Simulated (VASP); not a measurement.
The system is La6N.

```xyz
7
Lattice="3.6500 0.0000 0.0000 -1.8250 3.1610 0.0000 0.0000 0.0000 16.2000" Properties=species:S:1:pos:R:3 pbc="T T T"
La    0.0000    2.1073    6.7505
La    1.8250    1.0537    9.4495
La    0.0000    2.1073    1.3495
La    1.8250    1.0537   14.8505
La    0.0000    0.0000   12.1500
La    0.0000    0.0000    4.0500
N     0.0000    0.0000    0.0000
```

* Program: VASP 6.6.1
* Task: relaxation of cell and atoms
* Functional: PBE
* Potentials or basis: VASP PAW PBE potentials, release 64 (La, N_h)
* Cutoff: 1330 eV
* k mesh: 5 × 5 × 1
* Occupations: gaussian, width 0.2 eV
* Spin: no spin polarisation

At the start: pressure 7.1 GPa; volume 26.70 Å³/atom.

Task: How do energy, volume and symmetry change on relaxing?

Result: Over 14 steps the energy falls by 154.5 meV/atom and the volume is 32.71 Å³/atom (+22.5 %); space group P-3m1 (No. 164, to 0.1 Å) before and after.

The path:
| step | energy change (eV) | largest force (eV/Å) | pressure (GPa) | volume (Å³) |
| --- | --- | --- | --- | --- |
| 1 | 0.0000 | 0.3461 | 7.09 | 186.91 |
| 2 | -0.7473 | 1.0132 | -0.34 | 220.65 |
| 3 | -0.7473 | 1.0129 | -0.34 | 220.64 |
| 4 | -0.8917 | 0.7653 | -0.24 | 222.46 |
| 5 | -1.0428 | 0.2620 | 0.12 | 226.01 |
| 6 | -1.0473 | 0.2367 | 0.31 | 226.69 |
| 7 | -1.0606 | 0.1843 | -0.30 | 230.29 |
| 8 | -1.0607 | 0.1814 | -0.25 | 230.47 |
| 9 | -1.0609 | 0.1758 | -0.30 | 230.84 |
| 10 | -1.0686 | 0.1577 | 0.02 | 229.05 |
| 11 | -1.0696 | 0.2375 | 0.24 | 227.83 |
| 12 | -1.0745 | 0.1888 | 0.19 | 227.80 |
| 13 | -1.0809 | 0.0932 | 0.20 | 227.70 |
| 14 | -1.0817 | 0.0760 | -0.01 | 228.99 |

Final structure:
```
La N
1.0
     3.76304    0.00000    0.00000
    -1.88152    3.25888    0.00000
     0.00000    0.00000   18.67311
La N
6 1
Cartesian
  0.0000 2.1726 7.7707
  1.8815 1.0863 10.9024
  0.0000 2.1726 1.3923
  1.8815 1.0863 17.2808
  0.0000 0.0000 13.7870
  0.0000 0.0000 4.8861
  0.0000 0.0000 0.0000
```

Caveat: the k points lie up to 0.39 Å⁻¹ apart in the final cell, too coarse for converged energies and pressures of a metal; the volume moved by over 15 % at a fixed basis, so the end points are rough; the relaxation stopped at a loose force limit of 0.08 eV/Å, so its end isn't a converged minimum.

Run time: the PBE cell relaxation behind this (7 atoms in its input) took 52 min (wall time) on one MPI rank of Intel Xeon 6975P-C (Granite Rapids). The command was `mpirun -np 1 vasp_std > vasp.out`. The host was shared, so the time is rough.
